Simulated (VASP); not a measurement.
# MgSe (F-43m) in VASP: single point with HSE06

Aim: the single point of MgSe with HSE06.

Everything below comes from runs of VASP 6.6.1. Logs are shortened: lines on timing, memory, paths and dates and some standing lists are left out, and cuts for length are marked.

### Step 1. The cell of the first run

Symmetry: F-43m, No. 216, cubic system. Conventional cell: a = 5.937 Å, b = 5.937 Å, c = 5.937 Å, α = 90.00°, β = 90.00°, γ = 90.00°. Within 3.4 Å of Mg (site symmetry -43m) lie 4 Se at 2.57 Å. Within 3.4 Å of Se (site symmetry -43m) lie 4 Mg at 2.57 Å.

### Step 2. Single point, HSE06

Input file POSCAR:

```
MgSe
1.0
    0.0000000000      2.9684650000      2.9684650000
    2.9684650000      0.0000000000      2.9684650000
    2.9684650000      2.9684650000      0.0000000000
Mg Se
1 1
Direct
    0.0000000000      0.0000000000      0.0000000000
    0.2500000000      0.2500000000      0.2500000000
```

Input file INCAR.step1:

```
  PREC = Accurate
  ENCUT = 520
  EDIFF = 1E-5
  ISMEAR = -1
  SIGMA = 0.05
  LREAL = F
  LASPH = T
  NELM = 120
  ALGO = Normal
  ISIF = 2
  LWAVE = T
  GGA = PE
  NBANDS = 11
  GGA_COMPAT = F
```

Input file INCAR.step2:

```
  PREC = Accurate
  ENCUT = 520
  EDIFF = 1E-6
  ISMEAR = -1
  SIGMA = 0.05
  LREAL = F
  LASPH = T
  NELM = 120
  ALGO = Normal
  ISIF = 2
  LWAVE = F
  LCHARG = T
  GGA = PE
  LHFCALC = T
  HFSCREEN = 0.2079
  PRECFOCK = Normal
  LELF = T
  LVHAR = T
  ISTART = 1
  NBANDS = 11
  GGA_COMPAT = F
```

Input file KPOINTS:

```
Automatic mesh
0
Gamma
  7 7 7
```

Potentials or basis: VASP PAW PBE potentials, release 64 (Mg, Se).

Command:

```console
$ cat potpaw_PBE.64/Mg/POTCAR potpaw_PBE.64/Se/POTCAR > POTCAR
$ cp INCAR.step1 INCAR
$ mpirun -np 1 vasp_std > vasp.out
$ cp INCAR.step2 INCAR
$ mpirun -np 1 vasp_std > vasp.out
```

OUTCAR:

```text
PREC = Accurate
   ENCUT = 520
   EDIFF = 1E-6
   ISMEAR = -1
   LREAL = F
   LASPH = T
   NELM = 120
   ISIF = 2
   GGA = PE
   LHFCALC = T
   HFSCREEN = 0.2079
   PRECFOCK = Normal
   ISTART = 1

 ion  position               nearest neighbor table
   1  0.000  0.000  0.000-   2 2.57   2 2.57   2 2.57   2 2.57
   2  0.250  0.250  0.250-   1 2.57   1 2.57   1 2.57   1 2.57

  LATTYP: Found a face centered cubic cell.
 ALAT       =     5.9369300000

  Lattice vectors:

 A1 = (   0.0000000000,   2.9684650000,   2.9684650000)
 A2 = (   2.9684650000,   0.0000000000,   2.9684650000)
 A3 = (   2.9684650000,   2.9684650000,   0.0000000000)

Analysis of symmetry for initial positions (statically):
=====================================================================
 Subroutine PRICEL returns:
 Original cell was already a primitive cell.

 Routine SETGRP: Setting up the symmetry group for a
 face centered cubic supercell.

 Subroutine GETGRP returns: Found 24 space group operations
 (whereof 24 operations were pure point group operations)
 out of a pool of 48 trial point group operations.

The static configuration has the point symmetry T_d .

Analysis of symmetry for dynamics (positions and initial velocities):
=====================================================================
 Subroutine PRICEL returns:
 Original cell was already a primitive cell.

 Routine SETGRP: Setting up the symmetry group for a
 face centered cubic supercell.

 Subroutine GETGRP returns: Found 24 space group operations
 (whereof 24 operations were pure point group operations)
 out of a pool of 48 trial point group operations.

The dynamic configuration has the point symmetry T_d .

 Subroutine INISYM returns: Found 24 space group operations
 (whereof 24 operations are pure point group operations),
 and found     1 'primitive' translations

----------------------------------------------------------------------------------------

                                     Primitive cell

  volume of cell :      52.3149

  direct lattice vectors                    reciprocal lattice vectors
     0.000000000  2.968465000  2.968465000    -0.168437223  0.168437223  0.168437223
     2.968465000  0.000000000  2.968465000     0.168437223 -0.168437223  0.168437223
[... 91 lines left out ...]
   NELECT =       8.0000    total number of electrons
   NUPDOWN=      -1.0000    fix difference up-down
   EMIN   =  10.00;   EMAX   =-10.00  energy-range for DOS
   EFERMI =   0.00;   METHOD = LEGACY
   ISMEAR =    -1;   SIGMA  =   0.05  broadening in eV -4-tet -1-fermi 0-gaus
   EFERMI_NEDOS =   21; number of points for ismear=-14 and -15
   IALGO  =     38    algorithm
   IMIX   =      1    mixing-type and parameters
     AMIX     =   0.40;   BMIX     =  1.00
     AMIX_MAG =   1.60;   BMIX_MAG =  1.00
  volume/ion in A,a.u.               =      26.16       176.52
  Fermi-wavevector in a.u.,A,eV,Ry     =   0.875446  1.654354 10.427592  0.766406
  Thomas-Fermi vector in A             =   1.995118
   LORBIT       =      0    0 simple, 1 ext, 2 COOP (PROOUT), +10 PAW based schemes
   GGA     = PE    functional components
   LHFCALC =     T    Hartree Fock is set to
   PRECFOCK=normal    Normal, Fast or Accurate (Low or Medium for compatibility)
   ENCUT4O =  -1.0   cutoff for four orbital integrals eV
   NKREDX  =     1    reduce k-point grid by
   NKREDY  =     1    reduce k-point grid by
   NKREDZ  =     1    reduce k-point grid by
   AEXX    =    0.2500 exact exchange contribution
   HFSCREEN=    0.2079 screening length (either q_TF or 0.3 A-1)
   HFSCREENC=   0.2079 screening length for correlation (either q_TF or 0.3 A-1)
   ENCUTFOCK=  -1.0 apply spherical cutoff to Coloumb kernel
   IVDW    =     0    specifies the selected vdW correction
   LEPSILON=     F    determine dielectric tensor
   LRPA    =     F    only Hartree local field effects (RPA)
 non-spin polarized calculation
  energy-cutoff  :      520.00
  volume of cell :       52.31
 maximum number of plane-waves:      1420
  NGX = 24; NGY = 24; NGZ = 24

 number of electron       7.9999999 magnetization

 Free energy of the ion-electron system (eV)
  ---------------------------------------------------
  ext. energy  EPLUGINS =         0.00000000
  ---------------------------------------------------
  free energy    TOTEN  =        -8.79278083 eV

  energy without entropy =       -8.79278083  energy(sigma->0) =       -8.79278083

 E-fermi :   1.0344     XC(G=0):  -6.8736

 val. band max:        0.0315624306   @ k =   0.0000   0.0000   0.0000
 cond. band min:       3.6599843178   @ k =   0.0000   0.0000   0.0000
 fundamental gap:      3.6284218872
 Fermi energy:         1.0343633622

 k-point     1 :       0.0000    0.0000    0.0000
  band No.  band energies     occupation
      1     -12.6686      2.00000
      2       0.0316      2.00000
      3       0.0316      2.00000
      4       0.0316      2.00000
      5       3.6600      0.00000
      6       8.2640      0.00000
      7       8.2640      0.00000
      8       8.2640      0.00000
      9      11.5499      0.00000
     10      11.5499      0.00000
     11      12.9681      0.00000
[... 253 lines left out ...]
 k-point    20 :      -0.2857    0.4286    0.1429
  band No.  band energies     occupation
      1     -11.8324      2.00000
      2      -2.6953      2.00000
      3      -2.0914      2.00000
      4      -1.1859      2.00000
      5       5.9867      0.00000
      6       7.8897      0.00000
      7       9.1638      0.00000
      8       9.4446      0.00000
      9      12.1990      0.00000
     10      13.2055      0.00000
     11      15.8375      0.00000

------------------------ aborting loop because EDIFF is reached ----------------------------------------

  FORCE on cell =-STRESS in cart. coord.  units (eV):
  Direction    XX          YY          ZZ          XY          YZ          ZX
  --------------------------------------------------------------------------------------
  -------------------------------------------------------------------------------------
  Total        0.0661934      0.0661934      0.0661934      0.0000000      0.0000000      0.0000000
  in kB        2.0272149      2.0272149      2.0272149      0.0000000      0.0000000      0.0000000
  external PRESSURE =       2.0272149 kB  Pullay stress =       0.0000000 kB

 VOLUME and BASIS-vectors are now :
 -----------------------------------------------------------------------------
  energy-cutoff  :      520.00
  volume of cell :       52.31
      direct lattice vectors                 reciprocal lattice vectors
     0.000000000  2.968465000  2.968465000    -0.168437223  0.168437223  0.168437223
     2.968465000  0.000000000  2.968465000     0.168437223 -0.168437223  0.168437223
     2.968465000  2.968465000  0.000000000     0.168437223  0.168437223 -0.168437223

 POSITION                                       TOTAL-FORCE (eV/Angst)
 -----------------------------------------------------------------------------------
      0.00000      0.00000      0.00000         0.000000     -0.000000      0.000000
      1.48423      1.48423      1.48423        -0.000000      0.000000     -0.000000
 -----------------------------------------------------------------------------------
    total drift:                               -0.000000      0.000000      0.000000

  FREE ENERGIE OF THE ION-ELECTRON SYSTEM (eV)
  ---------------------------------------------------
  free  energy   TOTEN  =        -8.7927808322 eV

  energy  without entropy=       -8.7927808321  energy(sigma->0) =       -8.79278083
```

OUTCAR.step1:

```text
PREC = Accurate
   ENCUT = 520
   EDIFF = 1E-5
   ISMEAR = -1
   LREAL = F
[... 494 lines left out ...]
      0.00000      0.00000      0.00000        -0.000000     -0.000000     -0.000000
      1.48423      1.48423      1.48423         0.000000      0.000000      0.000000
 -----------------------------------------------------------------------------------
    total drift:                                0.000000      0.000000      0.000000

  FREE ENERGIE OF THE ION-ELECTRON SYSTEM (eV)
  ---------------------------------------------------
  free  energy   TOTEN  =        -7.5135487591 eV

  energy  without entropy=       -7.5135487591  energy(sigma->0) =       -7.51354876
```

OSZICAR.step1:

```text
N       E                     dE             d eps       ncg     rms          rms(c)
DAV:   1     0.277321883646E+02    0.27732E+02   -0.32963E+03   448   0.565E+02
DAV:   2    -0.569301299876E+01   -0.33425E+02   -0.31896E+02   510   0.971E+01
DAV:   3    -0.784927544217E+01   -0.21563E+01   -0.21530E+01   533   0.267E+01
DAV:   4    -0.786467002267E+01   -0.15395E-01   -0.15394E-01   482   0.274E+00
DAV:   5    -0.786479982369E+01   -0.12980E-03   -0.12980E-03   571   0.250E-01    0.300E+00
DAV:   6    -0.754279783772E+01    0.32200E+00   -0.67447E-01   473   0.291E+00    0.182E+00
DAV:   7    -0.750823566097E+01    0.34562E-01   -0.25669E-01   512   0.193E+00    0.102E+00
DAV:   8    -0.751367883517E+01   -0.54432E-02   -0.14297E-02   497   0.623E-01    0.371E-01
DAV:   9    -0.751342619891E+01    0.25264E-03   -0.53186E-04   515   0.110E-01    0.195E-01
DAV:  10    -0.751353662105E+01   -0.11042E-03   -0.53232E-04   482   0.967E-02    0.270E-02
DAV:  11    -0.751354712917E+01   -0.10508E-04   -0.61213E-05   512   0.310E-02    0.283E-02
DAV:  12    -0.751354875912E+01   -0.16300E-05   -0.74436E-06   479   0.117E-02
   1 F= -.75135488E+01 E0= -.75135488E+01  d E =-.588046E-10
```

It took 20 min on 1 thread of Intel Xeon Platinum 8375C at 2.90GHz (Ice Lake), shared host; peak memory 0.31 GiB.

Results:

```yaml
Free_energy: -8.7928 eV
Pressure: 0.2 GPa
Band_gap_on_the_k_mesh: 3.63 eV
```

Levels at points of the mesh, in eV from the valence-band top:
| k point | band 1 | band 2 | band 3 | band 4 | band 5 | band 6 | band 7 | band 8 | band 9 |
| --- | --- | --- | --- | --- | --- | --- | --- | --- | --- |
| (0.00, 0.00, 0.00) | -12.70 | 0.00 | 0.00 | 0.00 | 3.63 | 8.23 | 8.23 | 8.23 | 11.52 |

Caveat: the PAW data sets were made with another functional, which shifts forces and pressure a little.
